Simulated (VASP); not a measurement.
# GaN (P6_3mc) in VASP: a series of runs

GaN is run at these levels: LDA; tasks: elastic constants.

All numbers are computed with VASP 6.6.1; they aren't measurements. Logs are shortened: lines on timing, memory, paths and dates and some standing lists are left out, and cuts for length are marked.

### Step 1. The cell of the first run

The structure is hexagonal, space group P6_3mc (No. 186). Conventional cell: a = 3.152 Å, b = 3.152 Å, c = 5.138 Å, α = 90.00°, β = 90.00°, γ = 120.00°. Ga (site symmetry 3m) has 4 N at 1.93 Å within 2.6 Å. N (site symmetry 3m) has 4 Ga at 1.93 Å within 2.6 Å.

### Step 2. Elastic constants, LDA

Input file INCAR:

```
SYSTEM = GaN
PREC     = Accurate       ! precision mode
ENCUT    = 600            ! plane-wave cutoff, eV
EDIFF    = 1E-8           ! SCF threshold, eV
ISMEAR   = 0              ! smearing method
SIGMA    = 0.01           ! smearing width, eV
LREAL    = .False.        ! projectors in reciprocal space
LASPH    = .True.         ! aspherical terms in the spheres
NELM     = 60             ! most SCF steps
ALGO     = Normal         ! electronic algorithm
ISIF     = 3              ! what is computed and relaxed
LWAVE    = .False.        ! write WAVECAR
LCHARG   = .False.        ! write CHGCAR
GGA      = CA             ! functional
IBRION   = 6              ! ionic algorithm
NFREE    = 2            
POTIM    = 0.015          ! step
NSW      = 1              ! ionic steps
```

Input file KPOINTS:

```
regular mesh
0
Gamma
  8 8 4
  0 0 0
```

Input file POSCAR:

```
GaN
1.0
    3.1518156805      0.0000000000      0.0000000000
   -1.5759078402      2.7295524473      0.0000000000
    0.0000000000      0.0000000000      5.1383988121
Ga N
2 2
Direct
    0.3333333333      0.6666666667     -0.0007048346
    0.6666666667      0.3333333333      0.4992951654
    0.3333333333      0.6666666667      0.3757048346
    0.6666666667      0.3333333333      0.8757048346
```

Potentials or basis: VASP PAW LDA potentials, release 64 (Ga_d, N).

Started as:

```bash
cat potpaw_LDA.64/Ga_d/POTCAR potpaw_LDA.64/N/POTCAR > POTCAR
mpirun -np 1 vasp_std > vasp.out
```

OUTCAR:

```text
SYSTEM = GaN
   PREC = Accurate
   ENCUT = 600
   EDIFF = 1E-8
   ISMEAR = 0
   LREAL = .False.
   LASPH = .True.
   NELM = 60
   ISIF = 3
   GGA = CA
   IBRION = 6
   NFREE = 2
   POTIM = 0.015
   NSW = 1

 ion  position               nearest neighbor table
   1  0.333  0.667  0.999-   4 1.93   4 1.93   4 1.93   3 1.93
   2  0.667  0.333  0.499-   3 1.93   3 1.93   3 1.93   4 1.93
   3  0.333  0.667  0.376-   2 1.93   2 1.93   2 1.93   1 1.93
   4  0.667  0.333  0.876-   1 1.93   1 1.93   1 1.93   2 1.93

  LATTYP: Found a hexagonal cell.
 ALAT       =     3.1518156805
 C/A-ratio  =     1.6302980037

  Lattice vectors:

 A1 = (   3.1518156805,   0.0000000000,   0.0000000000)
 A2 = (  -1.5759078402,   2.7295524473,   0.0000000000)
 A3 = (   0.0000000000,   0.0000000000,   5.1383988121)

Analysis of symmetry for initial positions (statically):
=====================================================================
 Subroutine PRICEL returns:
 Original cell was already a primitive cell.

 Routine SETGRP: Setting up the symmetry group for a
 hexagonal supercell.

 Subroutine GETGRP returns: Found 12 space group operations
 (whereof  6 operations were pure point group operations)
 out of a pool of 24 trial point group operations.

The static configuration has the point symmetry C_3v.
 The point group associated with its full space group is C_6v.

Analysis of symmetry for dynamics (positions and initial velocities):
=====================================================================
 Subroutine PRICEL returns:
 Original cell was already a primitive cell.

 Routine SETGRP: Setting up the symmetry group for a
 hexagonal supercell.

 Subroutine GETGRP returns: Found 12 space group operations
 (whereof  6 operations were pure point group operations)
 out of a pool of 24 trial point group operations.

The dynamic configuration has the point symmetry C_3v.
 The point group associated with its full space group is C_6v.

 Subroutine INISYM returns: Found 12 space group operations
 (whereof  6 operations are pure point group operations),
 and found     1 'primitive' translations

----------------------------------------------------------------------------------------

                                     Primitive cell

  volume of cell :      44.2059

  direct lattice vectors                    reciprocal lattice vectors
     3.151815680  0.000000000  0.000000000     0.317277437  0.183180213  0.000000000
    -1.575907840  2.729552447  0.000000000     0.000000000  0.366360427  0.000000000
     0.000000000  0.000000000  5.138398812     0.000000000  0.000000000  0.194613154

  length of vectors
     3.151815680  3.151815680  5.138398812     0.366360427  0.366360427  0.194613154

  position of ions in fractional coordinates (direct lattice)
     0.333333333  0.666666667  0.999295165
     0.666666667  0.333333333  0.499295165
     0.333333333  0.666666667  0.375704835
     0.666666667  0.333333333  0.875704835

  ion indices of the primitive-cell ions
[... 118 lines left out ...]

 number of electron      35.9999987 magnetization

 Free energy of the ion-electron system (eV)
  ---------------------------------------------------
  ext. energy  EPLUGINS =         0.00000000
  ---------------------------------------------------
  free energy    TOTEN  =       -27.91000068 eV

  energy without entropy =      -27.91000068  energy(sigma->0) =      -27.91000068

------------------------ aborting loop because EDIFF is reached ----------------------------------------

  FORCE on cell =-STRESS in cart. coord.  units (eV):
  Direction    XX          YY          ZZ          XY          YZ          ZX
  --------------------------------------------------------------------------------------
  -------------------------------------------------------------------------------------
  Total        0.2781555      0.2781555      0.2697575      0.0000000      0.0000000      0.0000000
  in kB       10.0813394     10.0813394      9.7769649      0.0000000      0.0000000      0.0000000
  external PRESSURE =       9.9798812 kB  Pullay stress =       0.0000000 kB
[... 95 lines left out ...]
  FREE ENERGIE OF THE ION-ELECTRON SYSTEM (eV)
  ---------------------------------------------------
  free  energy   TOTEN  =       -27.8916393505 eV

  energy  without entropy=      -27.8916393505  energy(sigma->0) =      -27.89163935

[... ionic steps 4 to 18 ...]

--------------------------------------- Ionic step       19  -------------------------------------------

 number of electron      35.9999987 magnetization

------------------------ aborting loop because EDIFF is reached ----------------------------------------
[... 71 lines left out ...]
--------------------------------------- Ionic step       21  -------------------------------------------

 number of electron      35.9999987 magnetization

 Free energy of the ion-electron system (eV)
  ---------------------------------------------------
  ext. energy  EPLUGINS =         0.00000000
  ---------------------------------------------------
  free energy    TOTEN  =       -27.90785128 eV

  energy without entropy =      -27.90785128  energy(sigma->0) =      -27.90785128

 E-fermi :   5.4960     XC(G=0): -12.2987

 val. band max:        5.4486995616   @ k =   0.0000   0.0000   0.0000
 cond. band min:       7.5837050563   @ k =   0.0000   0.0000   0.0000
 fundamental gap:      2.1350054947
 Fermi energy:         5.4960257586

 k-point     1 :       0.0000    0.0000    0.0000
  band No.  band energies     occupation
      1     -10.7022      2.00000
      2      -9.7169      2.00000
      3      -8.1513      2.00000
      4      -8.1290      2.00000
      5      -8.1290      2.00000
      6      -8.0599      2.00000
[... 589 lines left out ...]
     21      13.2793      0.00000
     22      13.3906      0.00000

 [... further k-points ...]

------------------------ aborting loop because EDIFF is reached ----------------------------------------

  FORCE on cell =-STRESS in cart. coord.  units (eV):
  Direction    XX          YY          ZZ          XY          YZ          ZX
  --------------------------------------------------------------------------------------
  -------------------------------------------------------------------------------------
  Total        0.1925698      0.1925698      0.4476436      0.0000000      0.0000000      0.0000000
  in kB        6.9794085      6.9794085     16.2241861      0.0000000      0.0000000      0.0000000
  external PRESSURE =      10.0610010 kB  Pullay stress =       0.0000000 kB
[... 19 lines left out ...]
  FREE ENERGIE OF THE ION-ELECTRON SYSTEM (eV)
  ---------------------------------------------------
  free  energy   TOTEN  =       -27.9078512828 eV

  energy  without entropy=      -27.9078512828  energy(sigma->0) =      -27.90785128

 INTERNAL STRAIN TENSORS FROM STRAINED CELLS
 ============================================

 INTERNAL STRAIN TENSOR FOR ION    1 for displacements in x,y,z  (eV/Angst):
          X           Y           Z          XY          YZ          ZX
  --------------------------------------------------------------------------------
  x    -0.00000     0.00000     0.00000    -8.92919    -0.00000    -6.02264
  y    -8.94890     8.95459    -0.00000    -0.00002    -6.01811    -0.00004
  z    -5.88332    -5.88704    11.14310    -0.00019    -0.00422    -0.00004

 INTERNAL STRAIN TENSORS FROM DISPLACED ATOMS
 ============================================

 INTERNAL STRAIN TENSOR FOR ION    1 for displacements in x,y,z  (eV/Angst):
          X           Y           Z          XY          YZ          ZX
  --------------------------------------------------------------------------------
  x    -0.00000     0.00000     0.00000    -8.91309    -0.00000    -6.02928
  y    -8.91309     8.91309     0.00000     0.00000    -6.02929    -0.00000
  z    -5.87695    -5.87695    11.05328    -0.00000    -0.00000     0.00000

 INTERNAL STRAIN TENSOR FOR ION    4 for displacements in x,y,z  (eV/Angst):
          X           Y           Z          XY          YZ          ZX
  --------------------------------------------------------------------------------
  x     0.00000    -0.00000    -0.00000    10.24627     0.00000     6.02825
  y    10.24627   -10.24627    -0.00000    -0.00000     6.02826     0.00000
  z     5.88687     5.88687   -11.08236     0.00000     0.00000    -0.00000

 Eigenvectors and eigenvalues of the dynamical matrix
 ----------------------------------------------------

   1 f  =   21.042441 THz   132.213558 2PiTHz  701.900289 cm-1    87.024505 meV
             X         Y         Z           dx          dy          dz
     -0.000000  1.819702  5.134777     0.000000    0.000000    0.038884
      1.575908  0.909851  2.565578     0.000000    0.000000   -0.038884
     -0.000000  1.819702  1.930521     0.000000    0.000000   -0.706037
      1.575908  0.909851  4.499721    -0.000000   -0.000000    0.706037
[... 71 lines left out ...]
  12 f/i=    0.003602 THz     0.022629 2PiTHz    0.120135 cm-1     0.014895 meV
             X         Y         Z           dx          dy          dz
     -0.000000  1.819702  5.134777     0.000000   -0.000000    0.645344
      1.575908  0.909851  2.565578     0.000000   -0.000000    0.645344
     -0.000000  1.819702  1.930521     0.000000   -0.000000    0.289018
      1.575908  0.909851  4.499721     0.000000   -0.000000    0.289018

--------------------------------------------------------------------------------------------------------

 ELASTIC MODULI CONTR FROM IONIC RELAXATION (kBar)
 Direction    XX          YY          ZZ          XY          YZ          ZX
 --------------------------------------------------------------------------------
 XX        -715.4915    319.0855    372.9527     -0.0000     -0.0000      0.0000
 YY         319.0855   -715.4915    372.9527     -0.0000      0.0000     -0.0000
 ZZ         372.9527    372.9527   -701.7741      0.0000      0.0000     -0.0000
 XY          -0.0000     -0.0000      0.0000   -517.2885      0.0000      0.0000
 YZ          -0.0000      0.0000      0.0000      0.0000   -192.2587     -0.0000
 ZX           0.0000     -0.0000     -0.0000      0.0000     -0.0000   -192.2585
 --------------------------------------------------------------------------------

 TOTAL ELASTIC MODULI (kBar)
 Direction    XX          YY          ZZ          XY          YZ          ZX
 --------------------------------------------------------------------------------
 XX        3685.8065   1415.3381   1031.3492      0.0000     -0.0000      0.0000
 YY        1415.3381   3685.8065   1031.3492      0.0000      0.0000     -0.0000
 ZZ        1031.3492   1031.3492   4124.3435      0.0000      0.0000     -0.0000
 XY           0.0000      0.0000      0.0000   1135.2342      0.0000      0.0000
 YZ          -0.0000      0.0000      0.0000      0.0000    955.1200      0.0000
 ZX           0.0000     -0.0000     -0.0000      0.0000      0.0000    955.1201
 --------------------------------------------------------------------------------
```

It took 16 min on 1 thread of Oxide Virtual Turin-like, shared host; peak memory 0.31 GiB.

What came out:

| Property | Result |
| --- | --- |
| Voigt bulk modulus | 206 GPa |
| Highest phonon frequency at Γ, LO-TO splitting left out | 702 cm⁻¹ |

Phonon frequencies in cm⁻¹ (negative: imaginary):
```tsv
q point	frequencies
(0.000, 0.000, 0.000)	0 0 0 139 139 338 543 565 565 575 575 702
```

Elastic tensor in Voigt notation (GPa, in the Cartesian axes of the cell as first typed):
```
370 143 104   0   0   0
143 370 104   0   0   0
104 104 413   0   0   0
  0   0   0  96   0   0
  0   0   0   0  96   0
  0   0   0   0   0 114
```

Clamped-ion elastic tensor (GPa):
```
441 111  67   0   0   0
111 441  67   0   0   0
 67  67 484   0   0   0
  0   0   0 115   0   0
  0   0   0   0 115   0
  0   0   0   0   0 165
```

Pressure term: the cell is under a pressure of 1.0 GPa, the mean of the first three numbers on OUTCAR's first "in kB" line. With IBRION = 6, VASP's tables follow a convention in which the nine constants of the upper-left block (C11, C12, …, C33) lack the cell's pressure, while stability, moduli and sound speeds follow from the slopes of stress against strain, which include it. So 1.0 GPa was added to those nine, and the others, such as C44, are unchanged. That makes C11 370 GPa in place of 369, and the Voigt bulk modulus 206 GPa in place of 205. The table in the OUTCAR excerpt is as VASP printed it.

### Step 3. Elastic constants, LDA

This run uses another cell than the first one, of 10.95 Å³/atom.

Input file INCAR:

```
PREC = Accurate
ENCUT = 600
EDIFF = 1E-8
ISMEAR = 0
SIGMA = 0.01
LREAL = False
LASPH = True
NELM = 60
ALGO = Normal
ISIF = 3
LWAVE = False
LCHARG = False
NBANDS = 26
IBRION = 6
NFREE = 2
POTIM = 0.015
NSW = 1
```

Input file KPOINTS:

```
regular mesh
0
Gamma
  8 8 4
```

Input file POSCAR:

```
GaN
1.0
    3.1417297664      0.0000000000      0.0000000000
   -1.5708648832      2.7208177895      0.0000000000
    0.0000000000      0.0000000000      5.1221320640
Ga N
2 2
Direct
    0.3333333333      0.6666666667     -0.0006890804
    0.6666666667      0.3333333333      0.4993109196
    0.3333333333      0.6666666667      0.3756890804
    0.6666666667      0.3333333333      0.8756890804
```

Potentials or basis: VASP PAW LDA potentials, release 64 (Ga_d, N).

Started as:

```bash
cat potpaw_LDA.64/Ga_d/POTCAR potpaw_LDA.64/N/POTCAR > POTCAR
mpirun -np 1 vasp_std > vasp.out
```

Wall time 22 min (1 thread of Oxide Virtual Turin-like, shared host); peak memory 0.33 GiB.

The run converged. Its results:

| Property | Result |
| --- | --- |
| Voigt bulk modulus | 215 GPa |
| Highest phonon frequency at Γ, LO-TO splitting left out | 711 cm⁻¹ |

Phonon frequencies in cm⁻¹ (negative: imaginary):
```
              q point                                frequencies
(0.000, 0.000, 0.000)  0 0 0 138 138 341 552 573 573 584 584 711
```

Elastic tensor in Voigt notation (GPa, in the Cartesian axes of the cell as first typed):
```
379 152 112   0   0   0
152 379 112   0   0   0
112 112 424   0   0   0
  0   0   0  95   0   0
  0   0   0   0  95   0
  0   0   0   0   0 113
```

Clamped-ion elastic tensor (GPa):
```
456 118  71   0   0   0
118 456  71   0   0   0
 71  71 501   0   0   0
  0   0   0 116   0   0
  0   0   0   0 116   0
  0   0   0   0   0 169
```

Pressure term: here the cell is under a pressure of 3.0 GPa, so 3.0 GPa was added to the nine constants of the upper-left block (C11, C12, …, C33). That makes C11 379 GPa in place of 376, and the Voigt bulk modulus 215 GPa in place of 212.

Caveat: the cell is under stress, which shifts elastic constants.

### Step 4. Elastic constants, LDA

This run uses another cell than the first one, of 11.00 Å³/atom.

Input file INCAR:

```
  ALGO = Normal
  EDIFF = 1E-8
  ENCUT = 600
  IBRION = 6
  ISIF = 3
  ISMEAR = 0
  LASPH = True
  LCHARG = True
  LREAL = False
  LWAVE = False
  NELM = 80
  NFREE = 2
  NSW = 1
  POTIM = 0.015
  PREC = Accurate
  SIGMA = 0.01
```

Input file KPOINTS:

```
k-points
0
Gamma
  8 8 4
```

Input file POSCAR:

```
GaN
1.0
    3.1467423024      0.0000000000      0.0000000000
   -1.5733711512      2.7251587731      0.0000000000
    0.0000000000      0.0000000000      5.1302023370
Ga N
2 2
Direct
    0.3333333333      0.6666666667     -0.0006996731
    0.6666666667      0.3333333333      0.4993003269
    0.3333333333      0.6666666667      0.3756996731
    0.6666666667      0.3333333333      0.8756996731
```

Started as:

```bash
cat potpaw_LDA.64/Ga_d/POTCAR potpaw_LDA.64/N/POTCAR > POTCAR
mpirun -np 1 vasp_std > vasp.out
```

Run time: 19 min. Hardware: 1 thread of Oxide Virtual Turin-like, shared host; peak memory 0.31 GiB.

Results (log left out):

| Item | Value |
| --- | --- |
| Voigt bulk modulus | 210 GPa |
| Highest phonon frequency at Γ, LO-TO splitting left out | 706 cm⁻¹ |

Phonon frequencies in cm⁻¹ (negative: imaginary):
```csv
q point,frequencies
"(0.000, 0.000, 0.000)",0 0 0 139 139 340 547 569 569 579 579 706
```

Elastic tensor in Voigt notation (GPa, in the Cartesian axes of the cell as first typed):
```
374 147 108   0   0   0
147 374 108   0   0   0
108 108 419   0   0   0
  0   0   0  95   0   0
  0   0   0   0  95   0
  0   0   0   0   0 114
```

Clamped-ion elastic tensor (GPa):
```
449 114  69   0   0   0
114 449  69   0   0   0
 69  69 492   0   0   0
  0   0   0 116   0   0
  0   0   0   0 116   0
  0   0   0   0   0 167
```

Pressure term: here the cell is under a pressure of 2.0 GPa, so 2.0 GPa was added to the nine constants of the upper-left block (C11, C12, …, C33). That makes C11 374 GPa in place of 372, and the Voigt bulk modulus 210 GPa in place of 208.

Caveat: the cell is under stress, which shifts elastic constants.
